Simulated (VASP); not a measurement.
Wanted: the native input for a VASP 6.6.1 run.

```
Task                   : single point
Functional             : PBE
Potentials or basis    : VASP PAW PBE potentials, release 64 (Fe)
Cutoff                 : 520 eV
k mesh                 : 18 × 18 × 18
Occupations            : fermi-dirac, width 0.05 eV
Spin                   : collinear spin, ferromagnetic start
Starting moments       : [2.5, 2.5] μB
Dipole correction      : no
Further INCAR settings : ALGO = Normal; EDIFF = 1e-06; NBANDS = 19
```

The structure of Fe lies in POSCAR:

```
Fe
1.0
   -1.9903276891      1.9903276891      1.1015389787
    1.9903276891     -1.9903276891      1.1015389787
    1.9903276891      1.9903276891     -1.1015389787
Fe
2
Direct
   -0.3750000000     -0.1250000000     -0.2500000000
    0.3750000000      0.1250000000      0.2500000000
```

The input as run:

INCAR

```
PREC     = Accurate       # precision mode
ENCUT    = 520            # plane-wave cutoff, eV
EDIFF    = 1E-6           # SCF threshold, eV
ISMEAR   = -1             # smearing method
SIGMA    = 0.05           # smearing width, eV
LREAL    = F              # projectors in reciprocal space
LASPH    = T              # aspherical terms in the spheres
NELM     = 150            # most SCF steps
ALGO     = Normal         # electronic algorithm
ISIF     = 2              # what is computed and relaxed
LWAVE    = F              # write WAVECAR
LCHARG   = F              # write CHGCAR
ISPIN    = 2              # spin polarisation
MAGMOM   = 2.5 2.5        # initial moments
LORBIT   = 11             # projections on sites
LMAXMIX  = 4              # l up to which the mixer works
GGA      = PE             # functional
NBANDS   = 19             # bands
```

KPOINTS

```
regular mesh
0
Gamma
  18 18 18
```

Potentials or basis: VASP PAW PBE potentials, release 64 (Fe).

Command:

```sh
$ cat potpaw_PBE.64/Fe/POTCAR > POTCAR
$ mpirun -np 1 vasp_std > vasp.out
```

Results of the run:

```json
{"Pressure": "105.1 GPa", "Net moment": "1.60 μB per cell", "Site moments": "Fe +0.79 μB"}
```

Caveat: the cell stands under pressure.

Wall time 4.2 min on 1 thread of Intel Xeon 8481C (shared host), peak memory 0.34 GiB.
